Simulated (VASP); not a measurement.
A run of VASP 6.6.1 is set up as follows.

Contents of INCAR:

```
ALGO     = Normal         # electronic algorithm
EDIFF    = 1E-6           # SCF threshold, eV
ENCUT    = 520            # plane-wave cutoff, eV
GGA      = PE             # functional
GGA_COMPAT= False        
ISIF     = 2              # what is computed and relaxed
ISMEAR   = -1             # smearing method
ISPIN    = 2              # spin polarisation
LASPH    = True           # aspherical terms in the spheres
LCHARG   = False          # write CHGCAR
LORBIT   = 11             # projections on sites
LREAL    = Auto         
LWAVE    = False          # write WAVECAR
MAGMOM   = 0 0 0 0.01 0.01 0.03 0 0 0.03 0.11 0 0 0 0 0.11 0 0.32 0.05 0.03 0.04 0.02 0.06 0.05 0.01 0.05 0.05 0.04 0.03 0.01 0.04 0.06 0.04 # initial moments
NBANDS   = 89             # bands
NELM     = 200            # most SCF steps
NUPDOWN  = 2.0            # fixed moment
PREC     = Accurate       # precision mode
SIGMA    = 0.01           # smearing width, eV
```

The input KPOINTS:

```
k-points
0
Gamma
  1 1 1
```

Contents of POSCAR:

```
B17N15
1.0
   -3.6241103844      3.6241103844     -3.6241103844
    3.6241103844      3.6241103844      3.6241103844
    3.6241103844     -3.6241103844     -3.6241103844
B N
17 15
Direct
   -0.0001409375     -0.0007352039      0.0004908423
   -0.0017927857      0.2458382597      0.7489169426
   -0.0020263805      0.4997105162      0.4987496146
    0.0026629005      0.7505773887      0.2519615081
    0.2494633643     -0.0026484512      0.7455361483
    0.2376621076      0.2555160679      0.4986959990
    0.2477813603      0.4959390158      0.2486080512
    0.2513983748      0.7477893768      0.0005160780
    0.5076929398     -0.0143805490      0.4988402458
    0.4985621439      0.2465290086      0.2296626158
    0.4981406671      0.4975411220     -0.0029894674
    0.4979336247      0.7460593486      0.7489121436
    0.7480182311     -0.0043003293      0.2486110037
    0.7496271983      0.2460389481     -0.0029766022
    0.7677229403      0.5155250520      0.7678424315
    0.7518291762      0.7458688782      0.4987656260
    0.4881848686      0.2360795536      0.4987379282
   -0.0058143238     -0.0044883671      0.2458443449
   -0.0013682484      0.2465254565     -0.0012541875
    0.0010059560      0.4981042345      0.7498203432
   -0.0004464883      0.7474422886      0.4987453896
    0.2471913187     -0.0049061481     -0.0045757854
    0.2471131175      0.2483917117      0.7515910135
    0.2433528250      0.5019188635      0.4987346101
    0.2476479099      0.7421541857      0.2458996442
    0.5005088919     -0.0050153080      0.7516379133
    0.4991541445      0.4978226785      0.2476923867
    0.4986315413      0.7465247481     -0.0012478393
    0.7540387080     -0.0087425455      0.4987666829
    0.7498935354      0.2470513858      0.2477345044
    0.7505169754      0.4983995487      0.0020714111
    0.7501814077      0.7488048254      0.7497724331
```

Potentials or basis: VASP PAW PBE potentials, release 64 (B, N).

The run is started by

```console
$ cat potpaw_PBE.64/B/POTCAR potpaw_PBE.64/N/POTCAR > POTCAR
$ mpirun -np 1 vasp_gam > vasp.out
```

**Question.** Predict the pressure.

**Answer.** 10.9 GPa.

**Question.** Predict the largest force.

**Answer.** 0.381 eV/Å.

Stress tensor (GPa, compression positive):
```
12.04 -0.01  2.73
-0.01  8.44  0.00
 2.73  0.00 12.08
```

Caveat: the k points lie up to 1.23 Å⁻¹ apart, too coarse for converged energies, forces and pressures; the total moment is fixed, so each spin has its own Fermi level and the state may be an excited one.

Time and hardware: the PBE single point behind this (32 atoms in its input) took 1.7 min of wall time on one MPI rank of Intel Xeon 8481C. The host was shared with other jobs, which can slow a run.
